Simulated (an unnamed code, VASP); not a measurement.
## Os in VASP and in the unnamed code

```
CELL_PARAMETERS angstrom
-1.52356 1.52356 1.52356
1.52356 -1.52356 1.52356
1.52356 1.52356 -1.52356
ATOMIC_POSITIONS crystal
Os 0.00000 0.00000 0.00000
```

Alike in both runs: task relaxation of cell and atoms; functional LDA; k mesh 16 × 16 × 16; occupations fermi-dirac, width 0.15 eV; no spin polarisation.

|  | VASP | unnamed code |
| --- | --- | --- |
| version | VASP 6.6.1 | unnamed code |
| potentials or method | VASP PAW LDA potentials, release 64 (Os) | scalar-relativistic, plane waves, PAW |
| plane-wave cutoff (eV) | 600 | 420 |
| valence electrons in the cell | 8 | 16 |

```csv
,VASP,unnamed code,unnamed code less VASP
"gap on the k mesh at the Fermi level, each at its own relaxed structure (eV)",none,none,-
relaxed volume (Å³/atom),14.22,14.18,-0.044
relaxed length of the cell vector where the two differ most in proportion (Å),2.644,2.641,-0.0028
```

The unnamed code warns that its potentials were made for another functional, while VASP's fit it. LDA's correlation is that of Perdew and Zunger in VASP and of Perdew and Wang (1992) in the unnamed code. A gap of «none» marks a metal or a gap that the smearing closes. VASP's potentials hold 8 valence electrons a cell and the unnamed code's 16, so a difference there can come from the potentials and not from the codes.

Spin-orbit coupling is off throughout.

How long it took:

- unnamed code: 16 s of wall time on 2 threads of an Intel Xeon at 2.6 GHz (Ice Lake), started by `dft run input.yaml --threads 2 --pin off --max-ram 6144MiB --backend cpu --events-out ev --progress --plain --runs-dir out`.

Each run was timed once on a host shared with other jobs, which can slow it. The unnamed code's time covers its whole relaxation, of 4 steps. The unnamed code was a development build.
